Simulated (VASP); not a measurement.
Input of a VASP 6.6.1 run:

File POSCAR:

```
SnTe
1.0
    0.0000000000      3.1682712016      3.1682712016
    3.1682712016      0.0000000000      3.1682712016
    3.1682712016      3.1682712016      0.0000000000
Sn Te
1 1
Direct
    0.0000000000      0.0000000000      0.0000000000
    0.5000000000      0.5000000000      0.5000000000
```

The input INCAR.step1:

```
SYSTEM = SnTe
  ALGO = Normal
  EDIFF = 1E-5
  ENCUT = 550
  GGA = PE
  GGA_COMPAT = .FALSE.
  ISMEAR = -1
  LASPH = .TRUE.
  LCHARG = .FALSE.
  LREAL = .FALSE.
  LWAVE = .TRUE.
  NBANDS = 17
  NELM = 120
  PREC = Accurate
  SIGMA = 0.03
```

Contents of INCAR.step2:

```
SYSTEM = SnTe
  ALGO = Normal
  BPARAM = 11.95
  CPARAM = 0.0093
  EDIFF = 1E-6
  ENCUT = 550
  GGA_COMPAT = .FALSE.
  ISIF = 2
  ISMEAR = -1
  ISTART = 1
  IVDW_NL = 2
  LASPH = .TRUE.
  LCHARG = .FALSE.
  LMIXTAU = .TRUE.
  LREAL = .FALSE.
  LUSE_VDW = .TRUE.
  LWAVE = .FALSE.
  METAGGA = R2SCAN
  NBANDS = 17
  NELM = 120
  PREC = Accurate
  SIGMA = 0.03
```

The input KPOINTS:

```
k-points
0
G
  6 6 6
  0 0 0
```

Potentials or basis: VASP PAW PBE potentials, release 64 (Sn_d, Te).

Launch:

```bash
$ cat potpaw_PBE.64/Sn_d/POTCAR potpaw_PBE.64/Te/POTCAR > POTCAR
$ cp INCAR.step1 INCAR
$ mpirun -np 1 vasp_std > vasp.out
$ cp INCAR.step2 INCAR
$ mpirun -np 1 vasp_std > vasp.out
```

Question: Predict the pressure.

Answer: 0.1 GPa.

Question: Predict the band gap on the k mesh.

Answer: 0.05 eV.

Caveat: semilocal functionals underestimate gaps, and a narrow one can read as zero; the PAW data sets were made with another functional, which shifts forces and pressure a little; spin-orbit coupling is left out, which moves the levels of the heavy elements. A k mesh can miss the band edges.

Timing: the VASP run behind this (2 atoms in its input) took 3.3 min of wall time on one MPI rank of Intel Xeon 8481C. The host was shared, so the time is rough.
